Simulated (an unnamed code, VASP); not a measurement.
# Li2S: VASP beside the unnamed code

```
Li S
1.0
     2.89528    2.89528    0.00000
    -2.89528    2.89528    0.00000
     0.00000    2.89528    2.89528
Li S
2 1
Direct
  0.25000 0.75000 0.50000
  0.75000 0.25000 0.50000
  0.00000 0.00000 0.00000
```

Alike in both runs: task single point; functional r2SCAN; k mesh 8 × 8 × 8; no spin polarisation.

|  | VASP | unnamed code |
| --- | --- | --- |
| version | VASP 6.6.1 | unnamed code |
| potentials or method | VASP PAW PBE potentials, release 64 (Li_sv, S) | PAW with the unnamed code's default frozen-core files, scalar-relativistic |
| plane-wave cutoff (eV) | 830 | 500 |
| occupations | gaussian, width 0.01 eV | fixed |
| valence electrons in the cell | 12 | 12 |

The unnamed code gave:

| Quantity | Value |
| --- | --- |
| gap on the k mesh at the Fermi level (eV) | 3.90 |
| pressure (GPa) | -2.0 |

What did VASP give for the same quantities?

gap on the k mesh at the Fermi level (eV): 3.88; pressure (GPa): -2.2.

VASP's potentials were made for PBE, not for r2SCAN.

Time and hardware:

- unnamed code: 2.1 s of wall time on 1 thread of an Intel Xeon 6975P-C (Granite Rapids), started by `dft run input.yaml --threads 1 --pin off --max-ram 3072MiB --backend cpu --events-out ev --progress --plain --runs-dir out`.

Each time is that of a single run on a shared host, so it is rough. A run may also have computed things that aren't shown. The unnamed code was a development build. These times show the scale of the cost.
